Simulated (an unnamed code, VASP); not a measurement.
# Two plane-wave programs on Ga3As2N

File INCAR:

```
SYSTEM = Ga3As2N
  ALGO = Normal
  EDIFF = 1E-6
  ENCUT = 520
  GGA = PE
  ISIF = 2
  ISMEAR = 0
  LASPH = .TRUE.
  LCHARG = .FALSE.
  LREAL = .FALSE.
  LWAVE = .FALSE.
  NBANDS = 36
  NELM = 80
  PREC = Accurate
  SIGMA = 0.1
```

Contents of KPOINTS:

```
k-points
0
G
  6 6 2
  0 0 0
```

File POSCAR:

```
Ga3As2N
1.0
    3.7700788400      0.0000000000      0.0000000000
   -1.8850394200      3.2649840500      0.0000000000
    0.0000000000      0.0000000000      9.2347694400
Ga As N
3 2 1
Direct
    0.3333333300      0.6666666700      0.6666666700
    0.6666666700      0.3333333300      0.3333333300
    0.0000000000      0.0000000000      0.0000000000
    0.6666666700      0.3333333300      0.8333333300
    0.3333333300      0.6666666700      0.1666666700
    0.0000000000      0.0000000000      0.5000000000
```

Input for the unnamed code:

```yaml
crystal:
  lattice:
    - [3.77007884, 0.0, 0.0]
    - [-1.88503942, 3.26498405, 0.0]
    - [0.0, 0.0, 9.23476944]
  atoms:
    - { symbol: Ga, position: [0.33333333, 0.66666667, 0.66666667] }
    - { symbol: Ga, position: [0.66666667, 0.33333333, 0.33333333] }
    - { symbol: Ga, position: [0.0, 0.0, 0.0] }
    - { symbol: As, position: [0.66666667, 0.33333333, 0.83333333] }
    - { symbol: As, position: [0.33333333, 0.66666667, 0.16666667] }
    - { symbol: "N", position: [0.0, 0.0, 0.5] }
basis:
  ecutwfc: 420
kpoints:
  mp_grid: { grid: [6, 6, 2] }
hamiltonian:
  xc: pbe
scf:
  occupations: { method: gaussian, width: 0.1 }
  lower_state_search: "off"
output:
  forces: true
  stress: true
  eigenvalues: true
```

Alike in both runs: task single point; functional PBE; k mesh 6 × 6 × 2; occupations gaussian, width 0.1 eV; no spin polarisation.

|  | VASP | unnamed code |
| --- | --- | --- |
| version | VASP 6.6.1 | unnamed code |
| potentials or method | VASP PAW PBE potentials, release 64 (Ga_d, As, N) | scalar-relativistic, plane waves, PAW |
| plane-wave cutoff (eV) | 520 | 420 |
| valence electrons in the cell | 54 | 74 |

The unnamed code gave:

* gap on the k mesh at the Fermi level (eV): none
* pressure (GPa): -7.2
* traceless stress, the component that is largest in VASP (GPa): 0.78
* rms of the force components (eV/Å): 0.685

Task: Estimate VASP's values.

Result: gap on the k mesh at the Fermi level (eV): none; pressure (GPa): -7.1; traceless stress, the component that is largest in VASP (GPa): 0.79; rms of the force components (eV/Å): 0.689.

Atom by atom the forces differ by 0.004 eV/Å (rms over components). A gap of «none» marks a metal or a gap that the smearing closes. With one functional, cell and mesh, what is left measures potentials, basis and numerics. VASP's potentials hold 54 valence electrons a cell and the unnamed code's 74, so a difference there can come from the potentials and not from the codes.

Run times:

|  | unnamed code | VASP |
| --- | --- | --- |
| wall time | 5.3 s | not given |
| run on | 1 thread | 1 core |
| processor | Arm Neoverse V2 | Intel Xeon 8259CL |
| launch command | `dft run input.yaml --threads 1 --pin off --max-ram 2560MiB --backend cpu --events-out ev --progress --plain --runs-dir out` | `mpirun -np 1 vasp_std > vasp.out` |

Each run was timed once on a host shared with other jobs, which can slow it. A time includes anything else that the run computed. The unnamed code was a development build.
